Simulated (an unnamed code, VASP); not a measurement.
# KTa: VASP beside the unnamed code

```
K Ta
1.0
     5.41044    0.00000    0.00000
     0.00000    3.58044    0.00000
     0.00000    0.00000    5.52410
K Ta
2 2
Direct
  0.75000 0.00000 0.68700
  0.25000 0.00000 0.31300
  0.75000 0.50000 0.18800
  0.25000 0.50000 0.81200
```

Alike in both runs: task relaxation of cell and atoms; functional PBE; k mesh 4 × 6 × 4; occupations gaussian, width 0.1 eV; no spin polarisation.

|  | VASP | unnamed code |
| --- | --- | --- |
| version | VASP 6.6.1 | unnamed code |
| potentials or method | VASP PAW PBE potentials, release 64 (K_sv, Ta_pv), cutoff 600 eV | scalar-relativistic, plane waves, PAW |
| valence electrons in the cell | 40 | 44 |

VASP gave:

| Item | Value |
| --- | --- |
| gap on the k mesh at the Fermi level, each at its own relaxed structure (eV) | none |
| relaxed volume (Å³/atom) | 32.60 |
| relaxed cell length with the largest relative difference (Å) | 9.347 |

Problem. Which values does the unnamed code return?

Solution. gap on the k mesh at the Fermi level, each at its own relaxed structure (eV): none; relaxed volume (Å³/atom): 34.28; relaxed cell length with the largest relative difference (Å): 9.838.

A gap of «none» marks a metal or a gap that the smearing closes. One of these differences is far larger than is usual between the two programs; its cause wasn't traced. VASP's potentials hold 40 valence electrons a cell and the unnamed code's 44, so a difference there can come from the potentials and not from the codes.

Spin-orbit coupling is off throughout. Noted on VASP's run: the volume moved by over 15 %.

Cost of the runs:

|  | VASP | unnamed code |
| --- | --- | --- |
| wall time | not given | 234 s |
| run on | 1 core | 1 thread |
| processor | Intel Xeon Platinum 8488C (Sapphire Rapids) | AMD EPYC 7R43 (Zen 3) |
| launch command | `mpirun -np 1 vasp_std > vasp.out` | `dft run input.yaml --threads 1 --pin off --max-ram 2560MiB --backend cpu --events-out ev --progress --plain --runs-dir out` |

Each run was timed once on a host shared with other jobs, which can slow it. The unnamed code's time covers its whole relaxation, of 29 steps. The unnamed code was a development build.
